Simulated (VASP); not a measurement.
# Hg (Fd-3m) in VASP: a series of runs

The runs below take Hg through single point, with revPBE.

All numbers are computed with VASP 6.6.1; they aren't measurements. Logs are shortened: lines on timing, memory, paths and dates and some standing lists are left out, and cuts for length are marked.

## Step 1: The cell of the first run

The structure is cubic, space group Fd-3m (No. 227). The conventional cell has a = 10.512 Å, b = 10.512 Å, c = 10.512 Å, α = 90.00°, β = 90.00°, γ = 90.00°.

## Step 2: Single point, revPBE (145.22 Å³/atom)

Input file INCAR:

```
SYSTEM = Hg
  ALGO = Normal
  EDIFF = 1E-6
  ENCUT = 500
  GGA = RE
  GGA_COMPAT = .FALSE.
  ISIF = 2
  ISMEAR = -1
  LASPH = .TRUE.
  LCHARG = .FALSE.
  LREAL = .FALSE.
  LWAVE = .FALSE.
  NBANDS = 19
  NELM = 120
  PREC = Accurate
  SIGMA = 0.1
```

Input file KPOINTS:

```
k-points
0
G
  6 6 6
  0 0 0
```

Input file POSCAR:

```
Hg
1.0
    0.0000000000      5.2562418739      5.2562418739
    5.2562418739      0.0000000000      5.2562418739
    5.2562418739      5.2562418739      0.0000000000
Hg
2
Direct
    0.1250000000      0.1250000000      0.1250000000
    0.8750000000      0.8750000000      0.8750000000
```

Potentials or basis: VASP PAW PBE potentials, release 64 (Hg).

Launch:

```sh
> cat potpaw_PBE.64/Hg/POTCAR > POTCAR
> mpirun -np 1 vasp_std > vasp.out
```

OUTCAR:

```text
SYSTEM = Hg
   EDIFF = 1E-6
   ENCUT = 500
   GGA = RE
   ISIF = 2
   ISMEAR = -1
   LASPH = .TRUE.
   LREAL = .FALSE.
   NELM = 120
   PREC = Accurate

 ion  position               nearest neighbor table
   1  0.125  0.125  0.125-
   2  0.875  0.875  0.875-

  LATTYP: Found a face centered cubic cell.
 ALAT       =    10.5124837478

  Lattice vectors:

 A1 = (   0.0000000000,   5.2562418739,   5.2562418739)
 A2 = (   5.2562418739,   0.0000000000,   5.2562418739)
 A3 = (   5.2562418739,   5.2562418739,   0.0000000000)

Analysis of symmetry for initial positions (statically):
=====================================================================
 Subroutine PRICEL returns:
 Original cell was already a primitive cell.

 Routine SETGRP: Setting up the symmetry group for a
 face centered cubic supercell.

 Subroutine GETGRP returns: Found 48 space group operations
 (whereof 12 operations were pure point group operations)
 out of a pool of 48 trial point group operations.

The static configuration has the point symmetry D_3d.
 The point group associated with its full space group is O_h .

Analysis of symmetry for dynamics (positions and initial velocities):
=====================================================================
 Subroutine PRICEL returns:
 Original cell was already a primitive cell.

 Routine SETGRP: Setting up the symmetry group for a
 face centered cubic supercell.

 Subroutine GETGRP returns: Found 48 space group operations
 (whereof 12 operations were pure point group operations)
 out of a pool of 48 trial point group operations.

The dynamic configuration has the point symmetry D_3d.
 The point group associated with its full space group is O_h .

 Subroutine INISYM returns: Found 48 space group operations
 (whereof 12 operations are pure point group operations),
 and found     1 'primitive' translations

----------------------------------------------------------------------------------------

                                     Primitive cell

  volume of cell :     290.4397

  direct lattice vectors                    reciprocal lattice vectors
     0.000000000  5.256241874  5.256241874    -0.095124998  0.095124998  0.095124998
     5.256241874  0.000000000  5.256241874     0.095124998 -0.095124998  0.095124998
     5.256241874  5.256241874  0.000000000     0.095124998  0.095124998 -0.095124998

  length of vectors
     7.433448545  7.433448545  7.433448545     0.164761330  0.164761330  0.164761330

  position of ions in fractional coordinates (direct lattice)
     0.125000000  0.125000000  0.125000000
     0.875000000  0.875000000  0.875000000

  ion indices of the primitive-cell ions
   primitive index   ion index
                 1           1
                 2           2

----------------------------------------------------------------------------------------

 KPOINTS: k-points

Automatic generation of k-mesh.
 Grid dimensions read from file:
 generate k-points for:    6    6    6

 Generating k-lattice:

  Cartesian coordinates                     Fractional coordinates (reciprocal lattice)
    -0.015854166  0.015854166  0.015854166     0.166666667  0.000000000  0.000000000
     0.015854166 -0.015854166  0.015854166     0.000000000  0.166666667  0.000000000
     0.015854166  0.015854166 -0.015854166     0.000000000  0.000000000  0.166666667

  Length of vectors
     0.027460222  0.027460222  0.027460222

  Shift w.r.t. Gamma in fractional coordinates (k-lattice)
     0.000000000  0.000000000  0.000000000

 Subroutine IBZKPT returns following result:
 ===========================================

 Found     16 irreducible k-points:

 Following reciprocal coordinates:
            Coordinates               Weight
  0.000000  0.000000  0.000000      1.000000
  0.166667  0.000000  0.000000      8.000000
  0.333333  0.000000  0.000000      8.000000
  0.500000  0.000000  0.000000      4.000000
  0.166667  0.166667  0.000000      6.000000
  0.333333  0.166667  0.000000     24.000000
[... 8 lines left out ...]
 -0.333333  0.333333  0.166667     24.000000
 -0.333333  0.500000  0.166667     12.000000
   k-points           NKPTS =     16   k-points in BZ     NKDIM =     16   number of bands    NBANDS=     19
   number of dos      NEDOS =    301   number of ions     NIONS =      2
   total plane-waves  NPLWV = 157464
   dimension x,y,z NGX =    54 NGY =   54 NGZ =   54
   dimension x,y,z NGXF=   108 NGYF=  108 NGZF=  108
   ions per type =               2
   NGX,Y,Z   is equivalent  to a cutoff of  12.08, 12.08, 12.08 a.u.
   NGXF,Y,Z  is equivalent  to a cutoff of  24.15, 24.15, 24.15 a.u.
 SYSTEM =  Hg
   PREC   = accura    normal or accurate (medium, high low for compatibility)
   ISTART =      0    job   : 0-new  1-cont  2-samecut
   ICHARG =      2    charge: 1-file 2-atom 10-const
   ISPIN  =      1    spin polarized calculation?
   LNONCOLLINEAR =      F non collinear calculations
   LSORBIT =      F    spin-orbit coupling
   LASPH  =      T    aspherical Exc in radial PAW
   ENCUT  =  500.0 eV  36.75 Ry    6.06 a.u.  13.55 13.55 13.55*2*pi/ulx,y,z
   NELM   =    120;   NELMIN=  2; NELMDL= -5     # of ELM steps
   EDIFF  = 0.1E-05   stopping-criterion for ELM
   LREAL  =      F    real-space projection
   EDIFFG = 0.1E-04   stopping-criterion for IOM
   NSW    =      0    number of steps for IOM
   IBRION =     -1    ionic relax: 0-MD 1-quasi-New 2-CG
   NFREE  =      0    steps in history (QN), initial steepest desc. (CG)
   ISIF   =      2    stress and relaxation
   ISYM   =      2    0-nonsym 1-usesym 2-fastsym
   POTIM  = 0.5000    time-step for ionic-motion
   TEBEG  =    0.0;   TEEND  =   0.0 temperature during run
   PSTRESS=    0.0 pullay stress
   NELECT =      24.0000    total number of electrons
   NUPDOWN=      -1.0000    fix difference up-down
   EMIN   =  10.00;   EMAX   =-10.00  energy-range for DOS
   EFERMI =   0.00;   METHOD = LEGACY
   ISMEAR =    -1;   SIGMA  =   0.10  broadening in eV -4-tet -1-fermi 0-gaus
   EFERMI_NEDOS =   21; number of points for ismear=-14 and -15
   IALGO  =     38    algorithm
   IMIX   =      4    mixing-type and parameters
     AMIX     =   0.40;   BMIX     =  1.00
     AMIX_MAG =   1.60;   BMIX_MAG =  1.00
  volume/ion in A,a.u.               =     145.22       979.99
  Fermi-wavevector in a.u.,A,eV,Ry     =   0.713061  1.347490  6.917960  0.508456
  Thomas-Fermi vector in A             =   1.800600
   LORBIT       =      0    0 simple, 1 ext, 2 COOP (PROOUT), +10 PAW based schemes
   GGA     = RE    functional components
   LHFCALC =     F    Hartree Fock is set to
   AEXX    =    0.0000 exact exchange contribution
   IVDW    =     0    specifies the selected vdW correction
   LEPSILON=     F    determine dielectric tensor
   LRPA    =     F    only Hartree local field effects (RPA)
 non-spin polarized calculation
  energy-cutoff  :      500.00
  volume of cell :      290.44
 maximum number of plane-waves:      7419
   NGX = 27   NGY = 27   NGZ = 27

 number of electron      24.0000006 magnetization

 Free energy of the ion-electron system (eV)
  ---------------------------------------------------
  ext. energy  EPLUGINS =         0.00000000
  ---------------------------------------------------
  free energy    TOTEN  =        -0.00978053 eV

  energy without entropy =       -0.00978053  energy(sigma->0) =       -0.00978053

 E-fermi :  -3.0327     XC(G=0):  -3.5483

 val. band max:       -5.0321560805   @ k =   0.0000   0.0000   0.0000
 cond. band min:      -0.8604161383   @ k =  -0.3333   0.3333   0.0000
 fundamental gap:      4.1717399421
 Fermi energy:        -3.0326539708

 k-point     1 :       0.0000    0.0000    0.0000
  band No.  band energies     occupation
      1      -8.7382      2.00000
      2      -8.7382      2.00000
      3      -8.7382      2.00000
      4      -8.7322      2.00000
      5      -8.7322      2.00000
      6      -8.6897      2.00000
[... 11 lines left out ...]
     18       0.9423      0.00000
     19       1.1229      0.00000

 k-point     2 :       0.1667    0.0000    0.0000
  band No.  band energies     occupation
      1      -8.7407      2.00000
      2      -8.7407      2.00000
      3      -8.7375      2.00000
      4      -8.7288      2.00000
      5      -8.7288      2.00000
      6      -8.6938      2.00000
[... 11 lines left out ...]
     18       1.1008      0.00000
     19       1.8957      0.00000

 k-point     3 :       0.3333    0.0000    0.0000
  band No.  band energies     occupation
      1      -8.7430      2.00000
      2      -8.7430      2.00000
      3      -8.7359      2.00000
      4      -8.7250      2.00000
      5      -8.7250      2.00000
      6      -8.6975      2.00000
[... 11 lines left out ...]
     18       1.2983      0.00000
     19       2.4108      0.00000

 k-point     4 :       0.5000    0.0000    0.0000
  band No.  band energies     occupation
      1      -8.7435      2.00000
      2      -8.7435      2.00000
      3      -8.7350      2.00000
      4      -8.7237      2.00000
      5      -8.7237      2.00000
      6      -8.6987      2.00000
[... 11 lines left out ...]
     18       1.6814      0.00000
     19       2.4198      0.00000

 k-point     5 :       0.1667    0.1667    0.0000
  band No.  band energies     occupation
      1      -8.7403      2.00000
      2      -8.7403      2.00000
      3      -8.7401      2.00000
      4      -8.7293      2.00000
      5      -8.7247      2.00000
      6      -8.6992      2.00000
[... 11 lines left out ...]
     18       1.3396      0.00000
     19       2.0155      0.00000
[... 158 lines left out ...]
      2      -8.7458      2.00000
      3      -8.7276      2.00000
      4      -8.7276      2.00000
      5      -8.7107      2.00000
      6      -8.7107      2.00000
[... 11 lines left out ...]
     18       2.2354      0.00000
     19       2.9207      0.00000

 k-point    14 :       0.5000    0.3333    0.1667
  band No.  band energies     occupation
      1      -8.7465      2.00000
      2      -8.7458      2.00000
      3      -8.7307      2.00000
      4      -8.7212      2.00000
      5      -8.7144      2.00000
      6      -8.7099      2.00000
[... 11 lines left out ...]
     18       1.7818      0.00000
     19       2.9425      0.00000

 k-point    15 :      -0.3333    0.3333    0.1667
  band No.  band energies     occupation
      1      -8.7485      2.00000
      2      -8.7465      2.00000
      3      -8.7263      2.00000
      4      -8.7173      2.00000
      5      -8.7133      2.00000
      6      -8.7108      2.00000
[... 11 lines left out ...]
     18       1.7611      0.00000
     19       2.8146      0.00000

 k-point    16 :      -0.3333    0.5000    0.1667
  band No.  band energies     occupation
      1      -8.7476      2.00000
      2      -8.7476      2.00000
      3      -8.7222      2.00000
      4      -8.7222      2.00000
      5      -8.7110      2.00000
      6      -8.7110      2.00000
[... 11 lines left out ...]
     18       1.8470      0.00000
     19       3.0517      0.00000

------------------------ aborting loop because EDIFF is reached ----------------------------------------

  FORCE on cell =-STRESS in cart. coord.  units (eV):
  Direction    XX          YY          ZZ          XY          YZ          ZX
  --------------------------------------------------------------------------------------
  -------------------------------------------------------------------------------------
  Total        0.0318162      0.0318162      0.0318162      0.0000000      0.0000000      0.0000000
  in kB        0.1755103      0.1755103      0.1755103      0.0000000      0.0000000      0.0000000
  external PRESSURE =       0.1755103 kB  Pullay stress =       0.0000000 kB

 VOLUME and BASIS-vectors are now :
 -----------------------------------------------------------------------------
  energy-cutoff  :      500.00
  volume of cell :      290.44
      direct lattice vectors                 reciprocal lattice vectors
     0.000000000  5.256241874  5.256241874    -0.095124998  0.095124998  0.095124998
     5.256241874  0.000000000  5.256241874     0.095124998 -0.095124998  0.095124998
     5.256241874  5.256241874  0.000000000     0.095124998  0.095124998 -0.095124998

 POSITION                                       TOTAL-FORCE (eV/Angst)
 -----------------------------------------------------------------------------------
      1.31406      1.31406      1.31406        -0.000000     -0.000000     -0.000000
      9.19842      9.19842      9.19842         0.000000      0.000000      0.000000
 -----------------------------------------------------------------------------------
    total drift:                               -0.000000      0.000000     -0.000000

  FREE ENERGIE OF THE ION-ELECTRON SYSTEM (eV)
  ---------------------------------------------------
  free  energy   TOTEN  =        -0.0097805302 eV

  energy  without entropy=       -0.0097805289  energy(sigma->0) =       -0.00978053
```

Run time: 54 s. Hardware: 1 thread of Intel Xeon (Emerald Rapids), shared host; peak memory 0.41 GiB.

What came out:

```
Free energy            : -0.0098 eV
Pressure               : 0.0 GPa
Band gap on the k mesh : 4.17 eV (least direct gap 4.60 eV)
```

Levels at points of the mesh, in eV from the valence-band top:
```tsv
k point	band 10	band 11	band 12	band 13	band 14	band 15
(0.00, 0.00, 0.00)	-3.65	-1.13	0.00	5.23	5.23	5.23
(0.50, 0.00, 0.00)	-3.65	-0.87	-0.33	4.31	4.88	4.88
(0.50, 0.50, 0.00)	-3.64	-0.61	-0.61	4.49	4.49	5.13
```

Caveat: the PAW data sets were made with another functional, which shifts forces and pressure a little; spin-orbit coupling is left out, which moves the levels of the heavy elements. A k mesh can miss the band edges.

[end of part 1 of 2]
